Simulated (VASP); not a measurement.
# Be2Sn (P1) in VASP: further runs, part 2 of 2

VASP 6.6.1. Earlier steps stand in the parts before.

## 4. Single point, PBEsol

This run uses another cell than the first one, of 16.50 Å³/atom.

INCAR

```
SYSTEM = Be2Sn
PREC = Accurate
ENCUT = 520
EDIFF = 1E-7
ISMEAR = -1
SIGMA = 0.069
LREAL = Auto
LASPH = .TRUE.
NELM = 100
ALGO = Normal
ISIF = 2
LWAVE = .FALSE.
LCHARG = .FALSE.
GGA = PS
NBANDS = 90
```

KPOINTS

```
regular mesh
0
G
  2 2 2
  0 0 0
```

POSCAR

```
Be2Sn
1.0
    0.0000000000      5.8280460000      5.8280460000
    5.8280460000      0.0000000000      5.8280460000
    5.8280460000      5.8280460000      0.0000000000
Sn Be
8 16
Direct
   -0.0113880364      0.0324010826     -0.0091751163
    0.0283367702     -0.0186716097      0.4635996353
   -0.0199860296      0.5579129780     -0.0419767620
    0.0005249615      0.4414784132      0.5328754269
    0.5276669916     -0.0278881635     -0.0087670036
    0.5187850267     -0.0078978443      0.4611648570
    0.4472602824      0.5556696876      0.0196627652
    0.4841389378      0.5019376992      0.5170292067
    0.1513502982      0.1499501720      0.0959986417
    0.4319499194      0.3512504877      0.3829237106
    0.1704078863      0.0549520371      0.6075537153
    0.3505617492      0.3496240421      0.9222192138
    0.0423412066      0.6573085559      0.1411511680
    0.4000949890      0.8490684528      0.3555522726
    0.1234496948      0.6142769807      0.5859326608
    0.3668173690      0.9518789831      0.8144034038
    0.5947306353      0.2043255149      0.0619841539
    0.8610595215      0.3844419725      0.3302560584
    0.6264087483      0.1145039006      0.6027742403
    0.8254782135      0.4096791618      0.8741406640
    0.6156565168      0.6215403070      0.1362721742
    0.9227566152      0.7907195654      0.3716750005
    0.5997245046      0.6488186607      0.6647037446
    0.8747723508      0.9298239067      0.8480772973
```

Potentials or basis: VASP PAW PBE potentials, release 64 (Sn_d, Be).

On the command line:

```console
$ cat potpaw_PBE.64/Sn_d/POTCAR potpaw_PBE.64/Be/POTCAR > POTCAR
$ mpirun -np 1 vasp_std > vasp.out
```

OUTCAR:

```text
SYSTEM = Be2Sn
   PREC = Accurate
   ENCUT = 520
   EDIFF = 1E-7
   ISMEAR = -1
   LREAL = Auto
   LASPH = .TRUE.
   NELM = 100
   ISIF = 2
   GGA = PS

 ion  position               nearest neighbor table
   1  0.989  0.032  0.991-  24 2.42  20 2.55  16 2.58  13 2.58   9 2.61  11 2.69  17 2.69  22 2.69
                             4 3.59
   2  0.028  0.981  0.464-  11 2.44  15 2.48   9 2.50  14 2.50  24 2.65  22 2.65  19 2.71  18 2.73

   3  0.980  0.558  0.958-  13 2.38  21 2.50  24 2.51  18 2.53  15 2.55  12 2.59  20 2.62   9 2.76
                             5 3.58
   4  0.001  0.441  0.533-  22 2.38  20 2.38  15 2.40  11 2.63  13 2.73  18 2.75  23 2.76  10 2.93
                             1 3.59
   5  0.528  0.972  0.991-  21 2.37  24 2.40  14 2.45  16 2.51   9 2.56  12 2.58  17 2.61  19 2.62
                             3 3.58   7 3.69
   6  0.519  0.992  0.461-  11 2.38  23 2.40  16 2.44  10 2.47  14 2.48  19 2.50  17 2.75  22 2.76
[... 5 lines left out ...]
   9  0.151  0.150  0.096-  12 2.33   2 2.50   5 2.56   1 2.61   3 2.76
  10  0.432  0.351  0.383-   8 2.31   6 2.47   7 2.57   4 2.93
  11  0.170  0.055  0.608-   6 2.38   2 2.44   4 2.63   1 2.69
  12  0.351  0.350  0.922-  17 2.31   9 2.33   5 2.58   3 2.59   8 2.73   7 2.74
  13  0.042  0.657  0.141-  22 2.22   3 2.38   1 2.58   4 2.73   7 2.75
  14  0.400  0.849  0.356-   8 2.36   5 2.45   6 2.48   2 2.50
  15  0.123  0.614  0.586-   4 2.40   8 2.47   2 2.48   3 2.55
  16  0.367  0.952  0.814-   6 2.44   5 2.51   1 2.58   7 2.72
  17  0.595  0.204  0.062-  12 2.31   7 2.42   5 2.61   1 2.69   6 2.75
  18  0.861  0.384  0.330-   3 2.53   8 2.58   2 2.73   4 2.75
  19  0.626  0.115  0.603-   6 2.50   5 2.62   8 2.63   2 2.71
  20  0.825  0.410  0.874-   4 2.38   1 2.55   7 2.56   3 2.62
  21  0.616  0.622  0.136-   5 2.37   7 2.40   3 2.50   8 2.56
  22  0.923  0.791  0.372-  13 2.22   4 2.38   2 2.65   1 2.69   6 2.76
  23  0.600  0.649  0.665-   6 2.40   7 2.40   4 2.76   8 2.76
  24  0.875  0.930  0.848-   5 2.40   1 2.42   3 2.51   2 2.65

  LATTYP: Found a face centered cubic cell.
 ALAT       =    11.6560920000

  Lattice vectors:

 A1 = (   0.0000000000,   5.8280460000,   5.8280460000)
 A2 = (   5.8280460000,   0.0000000000,   5.8280460000)
 A3 = (   5.8280460000,   5.8280460000,   0.0000000000)

[... 181 lines left out ...]
   IVDW    =     0    specifies the selected vdW correction
   LEPSILON=     F    determine dielectric tensor
   LRPA    =     F    only Hartree local field effects (RPA)
 non-spin polarized calculation
  energy-cutoff  :      520.00
  volume of cell :      395.91
 maximum number of plane-waves:     10777
 NGX is ok and might be reduce to    64

 number of electron     144.0000012 magnetization

 Free energy of the ion-electron system (eV)
  ---------------------------------------------------
  ext. energy  EPLUGINS =         0.00000000
  ---------------------------------------------------
  free energy    TOTEN  =       -83.82882635 eV

  energy without entropy =      -83.75409165  energy(sigma->0) =      -83.79145900

 E-fermi :   6.4079     XC(G=0):  -9.9103

 val. band max:        6.3200346262   @ k =   0.0000   0.0000   0.0000
 cond. band min:       6.4241285304   @ k =   0.5000   0.5000   0.0000
 fundamental gap:      0.1040939042
 Fermi energy:         6.4078687288

 k-point     1 :       0.0000    0.0000    0.0000
  band No.  band energies     occupation
      1     -15.0830      2.00000
      2     -15.0613      2.00000
      3     -15.0446      2.00000
      4     -15.0057      2.00000
      5     -14.9957      2.00000
      6     -14.9496      2.00000
[... 685 lines left out ...]
     83       9.1719      0.00000
     84       9.3473      0.00000
 [bands above 84 left out]

------------------------ aborting loop because EDIFF is reached ----------------------------------------

  FORCE on cell =-STRESS in cart. coord.  units (eV):
  Direction    XX          YY          ZZ          XY          YZ          ZX
  --------------------------------------------------------------------------------------
  -------------------------------------------------------------------------------------
  Total       -6.7332700     -4.2289373     -3.7449390      0.7908469     -0.5359297      2.5260922
  in kB      -27.2481930    -17.1136606    -15.1550168      3.2003987     -2.1688000     10.2225883
  external PRESSURE =     -19.8389568 kB  Pullay stress =       0.0000000 kB

 VOLUME and BASIS-vectors are now :
 -----------------------------------------------------------------------------
  energy-cutoff  :      520.00
  volume of cell :      395.91
      direct lattice vectors                 reciprocal lattice vectors
     0.000000000  5.828046000  5.828046000    -0.085792048  0.085792048  0.085792048
     5.828046000  0.000000000  5.828046000     0.085792048 -0.085792048  0.085792048
     5.828046000  5.828046000  0.000000000     0.085792048  0.085792048 -0.085792048

 POSITION                                       TOTAL-FORCE (eV/Angst)
 -----------------------------------------------------------------------------------
      5.96341     11.53625      5.95051         0.328227      0.384612      0.115356
      8.42111      2.86703      5.88437         0.410338     -0.982016     -0.370392
      8.83495     11.29497      8.96311        -0.988979      0.102000     -0.442906
      5.67858      3.10868      2.57602        -1.523590     -0.681283     -0.507113
     11.44246      8.85222      8.74078         0.533387     -1.087596      0.786956
      8.46971      5.71119      8.80552        -0.736451     -0.039296      1.422437
[... 16 lines left out ...]
      7.65527      7.36915      7.27657        -0.996139      0.375727      0.090975
     10.36169     10.04085     10.51727        -0.604649     -0.010050      0.649695
 -----------------------------------------------------------------------------------
    total drift:                               -0.017554     -0.003628      0.001060

  FREE ENERGIE OF THE ION-ELECTRON SYSTEM (eV)
  ---------------------------------------------------
  free  energy   TOTEN  =       -83.8288263542 eV

  energy  without entropy=      -83.7540916458  energy(sigma->0) =      -83.79145900
```

stdout:

```text
POSCAR found type information on POSCAR SnBe
 POSCAR found :  2 types and      24 ions
 scaLAPACK will be used
 -----------------------------------------------------------------------------
|                                                                             |
|                                                                             |
|     You enforced a specific xc type in the INCAR file but a different       |
|     I HOPE YOU KNOW WHAT YOU ARE DOING!                                     |
|                                                                             |
 -----------------------------------------------------------------------------

 LDA part: xc-table for (Slater+PW92), standard interpolation
 POSCAR, INCAR and KPOINTS ok, starting setup
 FFT: planning ... GRIDC
 FFT: planning ... GRID_SOFT
 FFT: planning ... GRID
 WAVECAR not read
 entering main loop
```

It took 8.8 min on 1 thread of Intel Xeon 6975P-C (Granite Rapids), shared host; peak memory 0.63 GiB.

Results:

```
Free energy            : -83.8288 eV
Pressure               : -2.0 GPa
Largest force          : 1.996 eV/Å
Band gap on the k mesh : zero (bands 72 and 73 overlap by 0.01 eV)
```

Forces on the atoms (eV/Å):
```
Sn   0.328  0.385  0.115
Sn   0.410 -0.982 -0.370
Sn  -0.989  0.102 -0.443
Sn  -1.524 -0.681 -0.507
Sn   0.533 -1.088  0.787
Sn  -0.736 -0.039  1.422
Sn   0.334 -0.950 -0.867
Sn   0.442  1.947 -0.023
Be   0.115 -0.455  0.088
Be  -0.247 -0.816 -0.547
Be   0.969 -0.096 -0.377
Be   0.192 -0.123  0.432
Be   0.235  0.575  0.216
Be   0.414 -0.272  0.027
Be  -0.040 -0.039 -0.016
Be  -0.050 -0.008 -0.445
Be  -0.428  0.713 -0.098
Be  -0.095  0.389  0.105
Be   0.126  0.225  0.296
Be   0.729  0.061 -0.365
Be   0.155  1.086 -0.548
Be   0.727 -0.298  0.378
Be  -0.996  0.376  0.091
Be  -0.605 -0.010  0.650
```

Caveat: the k points lie up to 0.47 Å⁻¹ apart; the atoms stand as in a frame of molecular dynamics; the structure was generated, so it needn't be the stable form of Be2Sn; the PAW data sets were made with another functional, which shifts forces and pressure a little; spin-orbit coupling is left out, which moves the levels of the heavy elements.

## 5. The runs side by side

| cell | pressure (GPa) | largest force (eV/Å) |
| --- | --- | --- |
| a = 8.221 Å, angles 60.0°, 24 atoms, atomic positions A | -1.2 | 1.76 |
| a = 8.241 Å, angles 60.0°, 24 atoms, atomic positions B | -1.7 | 1.55 |
| a = 8.242 Å, angles 60.0°, 24 atoms, atomic positions C | -2.0 | 2.00 |

Alike in all rows: task single point; level PBEsol; potentials or basis VASP PAW PBE potentials, release 64 (Sn_d, Be); no spin polarisation; k mesh 2 × 2 × 2; cutoff (eV) 520; smearing fermi-dirac 0.069 eV.

Caveats: all runs use coarse meshes; the atoms stand as in a frame of molecular dynamics; the structure was generated, so it needn't be the stable form of Be2Sn; the PAW data sets were made with another functional, which shifts forces and pressure a little; spin-orbit coupling is left out, which moves the levels of the heavy elements.

Absolute energies hang on the potentials; compare differences alone.

The gap in the log of VASP goes by the Fermi energy; the results here count the filled bands.